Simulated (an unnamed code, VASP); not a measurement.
## MgSe: VASP beside the unnamed code

```
Mg Se
1.0
     0.00000    2.99822    2.92510
     2.99822    0.00000    2.92510
     2.99822    2.99822    0.00000
Mg Se
1 1
Direct
  0.00000 0.00000 0.00000
  0.25000 0.25000 0.25000
```

Change from the starting cell: strained cell.

Alike in both runs: functional PBEsol; k mesh 6 × 6 × 6; occupations gaussian, width 0.02 eV; no spin polarisation.

The unnamed code relaxed the structure, and its values are those at the end. VASP's run is a single point on that final structure, the one shown.

|  | VASP | unnamed code |
| --- | --- | --- |
| version | VASP 6.6.1 | unnamed code |
| potentials or method | VASP PAW PBE potentials, release 64 (Mg, Se), cutoff 600 eV | scalar-relativistic, plane waves, PAW |
| valence electrons in the cell | 8 | 26 |

```tsv
	VASP	unnamed code	unnamed code less VASP
gap on the k mesh at the Fermi level (eV)	2.45	2.45	-0.002
least direct gap on the mesh (eV)	2.45	2.45	-0.002
pressure (GPa)	-0.3	-0.3	0.00
```

VASP's potentials were made for PBE, not for PBEsol, and the unnamed code warns of the same on its side. VASP's potentials hold 8 valence electrons a cell and the unnamed code's 26, so a difference there can come from the potentials and not from the codes. The unnamed code's warnings: stress scf threshold loose.

Time and hardware:

|  | VASP | unnamed code |
| --- | --- | --- |
| wall time | not given | 1.6 s |
| run on | 1 core | 4 threads |
| processor | AMD EPYC 9R45 (Zen 5) | Intel Xeon Platinum 8375C (Ice Lake) |
| launch command | `mpirun -np 1 vasp_std > vasp.out` | `dft run input.yaml --threads 4 --pin off --max-ram 10240MiB --backend cpu --events-out ev --progress --plain --runs-dir out` |

Each time is that of a single run on a shared host, so it is rough. The unnamed code's time covers its whole relaxation. The unnamed code was a development build.
